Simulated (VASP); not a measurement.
Here is a VASP 6.6.1 calculation.

Contents of INCAR:

```
  PREC = Accurate
  ENCUT = 520
  EDIFF = 1E-6
  ISMEAR = -1
  SIGMA = 0.1
  LREAL = False
  LASPH = True
  NELM = 80
  ALGO = Normal
  ISIF = 2
  LWAVE = False
  LCHARG = False
  GGA = B5
  ALDAX = 1.0
  AGGAX = 1.0
  AGGAC = 1.0
  ALDAC = 0.0
  NBANDS = 10
```

File KPOINTS:

```
Automatic mesh
0
Gamma
  15 15 15
```

The input POSCAR:

```
Co
1.0
    0.0000000000      1.7544681297      1.7544681297
    1.7544681297      0.0000000000      1.7544681297
    1.7544681297      1.7544681297      0.0000000000
Co
1
Direct
    0.0000000000      0.0000000000      0.0000000000
```

Potentials or basis: VASP PAW PBE potentials, release 64 (Co).

The run is started by

```console
$ cat potpaw_PBE.64/Co/POTCAR > POTCAR
$ mpirun -np 1 vasp_std > vasp.out
```

Task: Predict the pressure.

Result: -0.1 GPa.

Caveat: the PAW data sets were made with another functional, which shifts forces and pressure a little; the run has no spin polarisation. Spin polarisation is off, so any magnetic state and its effect on volume and gap are missing.

Run time: the BLYP single point behind this took 15 s of wall time on one MPI rank of Intel Xeon Platinum 8259CL (Skylake/Cascade Lake). The host was shared with other jobs, which can slow a run.
